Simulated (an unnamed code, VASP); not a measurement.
## One calculation of OsSe, two programs

```
Os Se
1.0
     0.00000    2.74915    2.74915
     2.72193    0.02722    2.72193
     2.72193    2.72193    0.02722
Os Se
1 1
Direct
  0.00000 0.00000 0.00000
  0.25000 0.25000 0.25000
```

Change from the starting cell: strain e4 = +0.02, atoms carried along.

Alike in both runs: task single point; functional PBEsol; k mesh 10 × 10 × 10; occupations gaussian, width 0.05 eV; collinear spin.

```csv
,VASP,unnamed code
version,VASP 6.6.1,unnamed code
potentials or method,"VASP PAW PBE potentials, release 64 (Os, Se), cutoff 520 eV","scalar-relativistic, plane waves, PAW"
valence electrons in the cell,14,32
```

VASP gave:

```
gap on the k mesh at the Fermi level (eV)                     : none
pressure (GPa)                                                : 1.2
traceless stress, the component that is largest in VASP (GPa) : -1.80
rms of the force components (eV/Å)                            : 0.206
net moment per atom (μB)                                      : 0.00
```

Task: Estimate the unnamed code's values.

Result: gap on the k mesh at the Fermi level (eV): none; pressure (GPa): 0.2; traceless stress, the component that is largest in VASP (GPa): -1.74; rms of the force components (eV/Å): 0.198; net moment per atom (μB): 0.00.

VASP's potentials were made for PBE, not for PBEsol. Atom by atom the forces differ by 0.009 eV/Å (rms over components). A gap of «none» marks a metal or a gap that the smearing closes. VASP's potentials hold 14 valence electrons a cell and the unnamed code's 32, so a difference there can come from the potentials and not from the codes. The unnamed code's warnings: seeded moment not kept.

Neither program's run includes spin-orbit coupling.
